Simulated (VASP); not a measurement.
Input of a VASP 6.6.1 run:

INCAR

```
SYSTEM = InSe
  PREC = Accurate
  ENCUT = 520
  EDIFF = 1E-6
  ISMEAR = -1
  SIGMA = 0.05
  LREAL = .FALSE.
  LASPH = .TRUE.
  NELM = 100
  ALGO = Normal
  ISIF = 2
  LWAVE = .FALSE.
  LCHARG = .FALSE.
  GGA = VW
  NBANDS = 27
```

KPOINTS

```
Automatic mesh
0
G
  8 8 8
  0 0 0
```

Contents of POSCAR:

```
InSe
1.0
    2.0263188076      1.1698957091      8.5510653682
   -2.0263188076      1.1698957091      8.5510653682
    0.0000000000     -2.3397914182      8.5510653682
In Se
2 2
Direct
    0.8886000000      0.8886000000      0.8886000000
    0.0000000000      0.0000000000      0.0000000000
    0.1719000000      0.1719000000      0.1719000000
    0.3835000000      0.3835000000      0.3835000000
```

Potentials or basis: VASP PAW PBE potentials, release 64 (In_d, Se).

Run with:

```bash
$ cat potpaw_PBE.64/In_d/POTCAR potpaw_PBE.64/Se/POTCAR > POTCAR
$ mpirun -np 1 vasp_std > vasp.out
```

(1) What does it give for the pressure?

(2) What does it give for the largest force?

Results:

(1) -3.2 GPa.

(2) 0.334 eV/Å.

Caveat: the cell stands under tension; the PAW data sets were made with another functional, which shifts forces and pressure a little.

The SVWN5 single point behind this (4 atoms in its input) took 8.9 min (wall time) on one MPI rank of Intel Xeon 6975P-C (Granite Rapids). The host was shared with other jobs.
